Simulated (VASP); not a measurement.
Input of a VASP 6.6.1 run:

INCAR

```
SYSTEM = Ba
ALGO = Fast
EDIFF = 1E-6
ENCUT = 520
GGA = PS
ISIF = 2
ISMEAR = 0
LASPH = .True.
LCHARG = .True.
LELF = .True.
LREAL = .False.
LVHAR = .True.
LWAVE = .False.
NBANDS = 11
NELM = 80
PREC = Accurate
SIGMA = 0.1
```

KPOINTS

```
k-points
0
Gamma
  12 12 8
  0 0 0
```

POSCAR

```
Ba
1.0
    1.9410608500     -3.5990095000      0.0000000000
    1.9410608500      3.5990095000      0.0000000000
    0.0000000000      0.0000000000      5.5543650000
Ba
1
Direct
    0.0000000000      0.0000000000      0.0000000000
```

Potentials or basis: VASP PAW PBE potentials, release 64 (Ba_sv).

Run with:

```bash
$ cat potpaw_PBE.64/Ba_sv/POTCAR > POTCAR
$ mpirun -np 1 vasp_std > vasp.out
```

(1) Estimate the pressure.

(2) Estimate the band gap on the k mesh.

## Answers

(1) 0.2 GPa.

(2) zero (bands 5 and 6 overlap by 1.00 eV).

Caveat: the PAW data sets were made with another functional, which shifts forces and pressure a little; spin-orbit coupling is left out, which moves the levels of the heavy elements.

The PBEsol single point behind this took 71 s of wall time on one MPI rank of Intel Xeon 6975P-C (Granite Rapids). The host was shared, so the time is rough.
